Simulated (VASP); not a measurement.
# Ga2AsP: single point with LDA

The system is Ga2AsP.

```
P As Ga
1.0
     3.91839    0.00000    0.00000
    -1.95919    3.39343    0.00000
     0.00000    0.00000    6.45881
P As Ga
1 1 2
Direct
  0.66667 0.33333 0.99987
  0.33333 0.66667 0.49884
  0.66667 0.33333 0.63292
  0.33333 0.66667 0.11837
```

```
Program                : VASP 6.6.1
Task                   : single point
Functional             : LDA
Potentials or basis    : VASP PAW LDA potentials, release 64 (P, As, Ga_d)
Cutoff                 : 500 eV
k mesh                 : 6 × 6 × 4
Occupations            : gaussian, width 0.01 eV
Spin                   : no spin polarisation
Dipole correction      : no
Further INCAR settings : ALGO = Normal; EDIFF = 1e-06; NBANDS = 26
```

```json
{"Pressure": "-2.4 GPa", "Largest force": "0.024 eV/Å", "Band gap on the k mesh": "0.74 eV"}
```

Forces in eV/Å, atoms in the order of the input:
```
P    0.000  0.000  0.002
As   0.000  0.000  0.013
Ga   0.000  0.000  0.009
Ga   0.000  0.000 -0.024
```

Levels at points of the mesh, in eV from the valence-band top:
```csv
k point,band 14,band 15,band 16,band 17,band 18,band 19,band 20,band 21,band 22,band 23
"(0.00, 0.00, 0.00)",-1.41,-1.41,-0.28,0.00,0.00,0.74,0.91,3.37,3.37,3.81
"(0.50, 0.00, 0.00)",-5.89,-4.29,-2.87,-2.57,-1.26,1.18,2.40,3.60,4.43,5.53
"(0.00, 0.00, 0.50)",-4.14,-1.10,-1.10,-0.48,-0.48,1.32,1.80,3.96,3.96,4.45
"(0.50, 0.00, 0.50)",-6.79,-2.43,-2.42,-2.17,-1.97,1.14,1.36,2.64,2.99,6.54
```

It took 54 s on 1 thread of Intel Xeon 8481C, with other jobs on the host, peak memory 0.19 GiB.

Caveat: semilocal functionals underestimate gaps, and a narrow one can read as zero. A k mesh can miss the band edges.
